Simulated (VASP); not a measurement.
# TaS2 (v_ha.a) in VASP: single point with PBEsol+D3(BJ)

Aim: the single point of TaS2 (v_ha.a) with PBEsol+D3(BJ).

All numbers are computed with VASP 6.6.1; they aren't measurements. Logs are shortened: lines on timing, memory, paths and dates and some standing lists are left out, and cuts for length are marked.

### Step 1. The cell of the first run

The cell holds a slab with vacuum, 3 atoms: a = 3.274 Å, b = 3.274 Å, c = 24.520 Å, α = 90.00°, β = 90.00°, γ = 120.00°.

### Step 2. Single point, PBEsol+D3(BJ)

Contents of INCAR:

```
PREC = Accurate
ENCUT = 400
EDIFF = 1E-6
ISMEAR = 0
SIGMA = 0.04
LREAL = False
LASPH = True
NELM = 120
ALGO = Normal
ISIF = 2
LWAVE = False
LCHARG = True
LDIPOL = True
IDIPOL = 3
DIPOL = 0.5 0.5 0.383
GGA = PS
IVDW = 12
LELF = True
LVHAR = True
LVACPOTAV = True
NBANDS = 18
GGA_COMPAT = False
NELMDL = -8
```

Contents of KPOINTS:

```
Automatic mesh
0
Gamma
  12 12 1
```

Contents of POSCAR:

```
TaS2
1.0
    3.2740703814      0.0000000000      0.0000000000
   -1.6370351907      2.8354281241      0.0000000000
    0.0000000000      0.0000000000     24.5200000000
S Ta
2 1
Direct
    0.6666666667      0.3333333333      0.3191097712
    0.6666666667      0.3333333333      0.4464301501
    0.3333333333      0.6666666667      0.3830945331
```

Potentials or basis: VASP PAW PBE potentials, release 64 (S, Ta_pv).

The run is started by

```
> cat potpaw_PBE.64/S/POTCAR potpaw_PBE.64/Ta_pv/POTCAR > POTCAR
> mpirun -np 1 vasp_std > vasp.out
```

OUTCAR:

```text
PREC = Accurate
   ENCUT = 400
   EDIFF = 1E-6
   ISMEAR = 0
   LREAL = False
   LASPH = True
   NELM = 120
   ISIF = 2
   GGA = PS
   IVDW = 12
   NELMDL = -8
 IVDW          = 12

 ion  position               nearest neighbor table
   1  0.667  0.333  0.319-   3 2.46   3 2.46   3 2.46
   2  0.667  0.333  0.446-   3 2.45   3 2.45   3 2.45
   3  0.333  0.667  0.383-   2 2.45   2 2.45   2 2.45   1 2.46   1 2.46   1 2.46

  LATTYP: Found a hexagonal cell.
 ALAT       =     3.2740703814
 C/A-ratio  =     7.4891487182

  Lattice vectors:

 A1 = (   3.2740703814,   0.0000000000,   0.0000000000)
 A2 = (  -1.6370351907,   2.8354281241,   0.0000000000)
 A3 = (   0.0000000000,   0.0000000000,  24.5200000000)

Analysis of symmetry for initial positions (statically):
=====================================================================
 Subroutine PRICEL returns:
 Original cell was already a primitive cell.

 Routine SETGRP: Setting up the symmetry group for a
 hexagonal supercell.

 Subroutine GETGRP returns: Found  6 space group operations
 (whereof  6 operations were pure point group operations)
 out of a pool of 24 trial point group operations.

The static configuration has the point symmetry C_3v.

Analysis of symmetry for dynamics (positions and initial velocities):
=====================================================================
 Subroutine PRICEL returns:
 Original cell was already a primitive cell.

 Routine SETGRP: Setting up the symmetry group for a
 hexagonal supercell.

 Subroutine GETGRP returns: Found  6 space group operations
 (whereof  6 operations were pure point group operations)
 out of a pool of 24 trial point group operations.

The dynamic configuration has the point symmetry C_3v.

 Subroutine INISYM returns: Found  6 space group operations
 (whereof  6 operations are pure point group operations),
 and found     1 'primitive' translations

----------------------------------------------------------------------------------------

                                     Primitive cell

  volume of cell :     227.6288

  direct lattice vectors                    reciprocal lattice vectors
     3.274070381  0.000000000  0.000000000     0.305430209  0.176340213  0.000000000
    -1.637035191  2.835428124  0.000000000     0.000000000  0.352680426  0.000000000
     0.000000000  0.000000000 24.520000000     0.000000000  0.000000000  0.040783034

  length of vectors
     3.274070381  3.274070381 24.520000000     0.352680426  0.352680426  0.040783034

  position of ions in fractional coordinates (direct lattice)
     0.666666667  0.333333333  0.319109771
     0.666666667  0.333333333  0.446430150
     0.333333333  0.666666667  0.383094533

  ion indices of the primitive-cell ions
   primitive index   ion index
                 1           1
                 2           2
                 3           3

----------------------------------------------------------------------------------------

 KPOINTS: Automatic mesh

Automatic generation of k-mesh.
 Grid dimensions read from file:
 generate k-points for:   12   12    1

 Generating k-lattice:

  Cartesian coordinates                     Fractional coordinates (reciprocal lattice)
     0.025452517  0.014695018  0.000000000     0.083333333  0.000000000  0.000000000
     0.000000000  0.029390036  0.000000000     0.000000000  0.083333333  0.000000000
     0.000000000  0.000000000  0.040783034     0.000000000  0.000000000  1.000000000

  Length of vectors
     0.029390036  0.029390036  0.040783034

  Shift w.r.t. Gamma in fractional coordinates (k-lattice)
     0.000000000  0.000000000  0.000000000

 Subroutine IBZKPT returns following result:
 ===========================================

 Found     19 irreducible k-points:

 Following reciprocal coordinates:
            Coordinates               Weight
  0.000000  0.000000  0.000000      1.000000
  0.083333  0.000000  0.000000      6.000000
  0.166667 -0.000000  0.000000      6.000000
  0.250000 -0.000000  0.000000      6.000000
  0.333333 -0.000000  0.000000      6.000000
  0.416667 -0.000000  0.000000      6.000000
[... 11 lines left out ...]
  0.333333  0.250000  0.000000     12.000000
  0.333333  0.333333  0.000000      2.000000
   k-points           NKPTS =     19   k-points in BZ     NKDIM =     19   number of bands    NBANDS=     18
   number of dos      NEDOS =    301   number of ions     NIONS =      3
   total plane-waves  NPLWV =  92160
   dimension x,y,z NGX =    24 NGY =   24 NGZ =  160
   dimension x,y,z NGXF=    48 NGYF=   48 NGZF=  320
   ions per type =               2   1
   NGX,Y,Z   is equivalent  to a cutoff of  12.19, 12.19, 10.85 a.u.
   NGXF,Y,Z  is equivalent  to a cutoff of  24.37, 24.37, 21.70 a.u.
 SYSTEM =  unknown system
   PREC   = accura    normal or accurate (medium, high low for compatibility)
   ISTART =      0    job   : 0-new  1-cont  2-samecut
   ICHARG =      2    charge: 1-file 2-atom 10-const
   ISPIN  =      1    spin polarized calculation?
   LNONCOLLINEAR =      F non collinear calculations
   LSORBIT =      F    spin-orbit coupling
   LASPH  =      T    aspherical Exc in radial PAW
   ENCUT  =  400.0 eV  29.40 Ry    5.42 a.u.   5.34  5.34 39.99*2*pi/ulx,y,z
   NELM   =    120;   NELMIN=  2; NELMDL= -8     # of ELM steps
   EDIFF  = 0.1E-05   stopping-criterion for ELM
   LREAL  =      F    real-space projection
   EDIFFG = 0.1E-04   stopping-criterion for IOM
   NSW    =      0    number of steps for IOM
   IBRION =     -1    ionic relax: 0-MD 1-quasi-New 2-CG
   NFREE  =      0    steps in history (QN), initial steepest desc. (CG)
   ISIF   =      2    stress and relaxation
   ISYM   =      2    0-nonsym 1-usesym 2-fastsym
   POTIM  = 0.5000    time-step for ionic-motion
   TEBEG  =    0.0;   TEEND  =   0.0 temperature during run
   PSTRESS=    0.0 pullay stress
   NELECT =      23.0000    total number of electrons
   NUPDOWN=      -1.0000    fix difference up-down
   EMIN   =  10.00;   EMAX   =-10.00  energy-range for DOS
   EFERMI =   0.00;   METHOD = LEGACY
   ISMEAR =     0;   SIGMA  =   0.04  broadening in eV -4-tet -1-fermi 0-gaus
   EFERMI_NEDOS =   21; number of points for ismear=-14 and -15
   IALGO  =     38    algorithm
   IMIX   =      4    mixing-type and parameters
     AMIX     =   0.40;   BMIX     =  1.00
     AMIX_MAG =   1.60;   BMIX_MAG =  1.00
  volume/ion in A,a.u.               =      75.88       512.04
  Fermi-wavevector in a.u.,A,eV,Ry     =   0.762503  1.440922  7.910581  0.581411
  Thomas-Fermi vector in A             =   1.861979
   LORBIT       =      0    0 simple, 1 ext, 2 COOP (PROOUT), +10 PAW based schemes
   GGA     = PS    functional components
   LHFCALC =     F    Hartree Fock is set to
   AEXX    =    0.0000 exact exchange contribution
   IVDW    =    12    specifies the selected vdW correction
   LEPSILON=     F    determine dielectric tensor
   LRPA    =     F    only Hartree local field effects (RPA)
 non-spin polarized calculation
 Gauss-broadening in eV      SIGMA  =   0.04
  energy-cutoff  :      400.00
  volume of cell :      227.63
 maximum number of plane-waves:      4219
 NGX is ok and might be reduce to    24
   NGX = 11   NGY = 11   NGZ = 79

 dipolmoment           0.000000      0.000000      0.000068 electrons x Angstroem

 number of electron      22.9999997 magnetization

 dipolmoment           0.000000      0.000000     -0.001943 electrons x Angstroem

 Free energy of the ion-electron system (eV)
  ---------------------------------------------------
  ext. energy  EPLUGINS =         0.00000000
  ---------------------------------------------------
  free energy    TOTEN  =       -24.58943339 eV

  energy without entropy =      -24.58821562  energy(sigma->0) =      -24.58882451

 E-fermi :  -3.2793     XC(G=0):  -3.0547

 val. band max:       -3.2826484726   @ k =   0.2500  -0.0000   0.0000
 cond. band min:      -3.1965085156   @ k =   0.3333   0.1667   0.0000
 fundamental gap:      0.0861399570
 Fermi energy:        -3.2792518809

 k-point     1 :       0.0000    0.0000    0.0000
  band No.  band energies     occupation
      1     -37.6033      2.00000
      2     -37.4480      2.00000
      3     -37.4480      2.00000
      4     -17.4208      2.00000
      5     -15.7765      2.00000
      6      -9.0118      2.00000
[... 10 lines left out ...]
     17       1.6364      0.00000
     18       2.4335      0.00000

 k-point     2 :       0.0833    0.0000    0.0000
  band No.  band energies     occupation
      1     -37.5985      2.00000
      2     -37.4733      2.00000
      3     -37.4537      2.00000
      4     -17.3138      2.00000
      5     -15.7443      2.00000
      6      -8.8838      2.00000
[... 10 lines left out ...]
     17       2.0898      0.00000
     18       2.5693      0.00000

 k-point     3 :       0.1667   -0.0000    0.0000
  band No.  band energies     occupation
      1     -37.5854      2.00000
      2     -37.5419      2.00000
      3     -37.4694      2.00000
      4     -17.0110      2.00000
      5     -15.6535      2.00000
      6      -8.5372      2.00000
[... 10 lines left out ...]
     17       2.7838      0.00000
     18       2.9509      0.00000

 k-point     4 :       0.2500   -0.0000    0.0000
  band No.  band energies     occupation
      1     -37.6341      2.00000
      2     -37.5674      2.00000
      3     -37.4907      2.00000
      4     -16.5668      2.00000
      5     -15.5211      2.00000
      6      -8.1832      2.00000
[... 270 lines left out ...]
      4     -15.5300      2.00000
      5     -15.1953      2.00000
      6      -8.4006      2.00000
[... 10 lines left out ...]
     17       4.0303      0.00000
     18       4.9920      0.00000

 k-point    18 :       0.3333    0.2500    0.0000
  band No.  band energies     occupation
      1     -37.7513      2.00000
      2     -37.6390      2.00000
      3     -37.5246      2.00000
      4     -15.3127      2.00000
      5     -15.1202      2.00000
      6      -8.3580      2.00000
[... 10 lines left out ...]
     17       3.5846      0.00000
     18       4.8237      0.00000

 k-point    19 :       0.3333    0.3333    0.0000
  band No.  band energies     occupation
      1     -37.7242      2.00000
      2     -37.6814      2.00000
      3     -37.5222      2.00000
      4     -15.2344      2.00000
      5     -15.0873      2.00000
      6      -8.3863      2.00000
[... 10 lines left out ...]
     17       3.9044      0.00000
     18       4.1794      0.00000

------------------------ aborting loop because EDIFF is reached ----------------------------------------

 Edisp (eV)   -0.71715

 E8    (eV) :    -0.4882

  FORCE on cell =-STRESS in cart. coord.  units (eV):
  Direction    XX          YY          ZZ          XY          YZ          ZX
  --------------------------------------------------------------------------------------
  -------------------------------------------------------------------------------------
  Total       0.05562     0.05562     0.13135     0.00000     0.00000     0.00000
  in kB       0.39148     0.39148     0.92448     0.00000     0.00000     0.00000
  external pressure =        0.57 kB  Pullay stress =        0.00 kB

 VOLUME and BASIS-vectors are now :
 -----------------------------------------------------------------------------
  energy-cutoff  :      400.00
  volume of cell :      227.63
      direct lattice vectors                 reciprocal lattice vectors
     3.274070381  0.000000000  0.000000000     0.305430209  0.176340213  0.000000000
    -1.637035191  2.835428124  0.000000000     0.000000000  0.352680426  0.000000000
     0.000000000  0.000000000 24.520000000     0.000000000  0.000000000  0.040783034

 POSITION                                       TOTAL-FORCE (eV/Angst)
 -----------------------------------------------------------------------------------
      1.63704      0.94514      7.82457         0.000000      0.000000      0.046458
      1.63704      0.94514     10.94647        -0.000000     -0.000000      0.149223
     -0.00000      1.89029      9.39348        -0.000000     -0.000000     -0.195681
 -----------------------------------------------------------------------------------
    total drift:                               -0.000000      0.000000      0.000382

  FREE ENERGIE OF THE ION-ELECTRON SYSTEM (eV)
  ---------------------------------------------------
  free  energy   TOTEN  =       -25.3065797726 eV

  energy  without entropy=      -25.3053620024  energy(sigma->0) =      -25.30597089

 vacuum level on the upper side and lower side of the slab         2.647         2.685
```

It took 2.1 min on 1 thread of Intel Xeon Platinum 8375C at 2.90GHz (Ice Lake), shared host; peak memory 0.29 GiB.

What came out:

- Free energy: -25.3066 eV
- Largest force: 0.196 eV/Å
- Dispersion energy per atom: -0.239 eV

Forces in eV/Å, atoms in the order of the input:
```
S    0.000  0.000  0.046
S    0.000  0.000  0.149
Ta   0.000  0.000 -0.196
```

Levels at points of the mesh, in eV from the Fermi level:
```csv
k point,band 7,band 8,band 9,band 10,band 11,band 12,band 13,band 14,band 15,band 16
"(0.00, 0.00, 0.00)",-2.35,-2.35,-1.59,-1.15,-1.15,0.98,3.46,3.46,3.56,3.56
"(0.50, 0.00, 0.00)",-4.51,-3.85,-2.87,-1.58,-1.08,-0.27,3.92,4.29,4.59,5.52
```

Caveat: the PAW data sets were made with another functional, which shifts forces and pressure a little; spin-orbit coupling is left out, which moves the levels of the heavy elements.
